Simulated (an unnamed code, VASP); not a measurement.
Cu in VASP and in the unnamed code

```
CELL_PARAMETERS angstrom
-1.38729 1.38729 1.25121
1.38729 -1.38729 1.25121
1.38729 1.38729 -1.25121
ATOMIC_POSITIONS crystal
Cu 0.00000 0.00000 0.00000
```

Change from the starting cell: strain -0.040 along x and y, -0.080 along z, atoms carried along.

Alike in both runs: task single point; functional PBEsol; k mesh 30 × 30 × 30; occupations gaussian, width 0.15 eV; no spin polarisation.

|  | VASP | unnamed code |
| --- | --- | --- |
| version | VASP 6.6.1 | unnamed code |
| potentials or method | VASP PAW PBE potentials, release 64 (Cu) | scalar-relativistic, plane waves, PAW |
| plane-wave cutoff (eV) | 520 | 420 |
| valence electrons in the cell | 11 | 19 |

```tsv
	VASP	unnamed code	unnamed code less VASP
gap on the k mesh at the Fermi level (eV)	none	none	-
pressure (GPa)	42.8	41.6	-1.24
traceless stress, the component that is largest in VASP (GPa)	2.71	2.68	-0.025
```

VASP's potentials were made for PBE, not for PBEsol. A gap of «none» marks a metal or a gap that the smearing closes. Both programs put the cell under a high pressure, so it lies far from rest at this level. The functional is the same, so the differences come from potentials, cutoffs and numerics. VASP's potentials hold 11 valence electrons a cell and the unnamed code's 19, so a difference there can come from the potentials and not from the codes.

Cost of the runs:

- unnamed code: 20 s of wall time on 2 threads of an Intel Xeon at 2.5 GHz (Skylake/Cascade Lake), started by `dft run input.yaml --threads 2 --pin off --max-ram 5120MiB --backend cpu --events-out ev --progress --plain --runs-dir out`.

Each time is that of a single run on a host shared with other jobs, which can slow it. A time includes anything else that the run computed. The unnamed code was a development build.
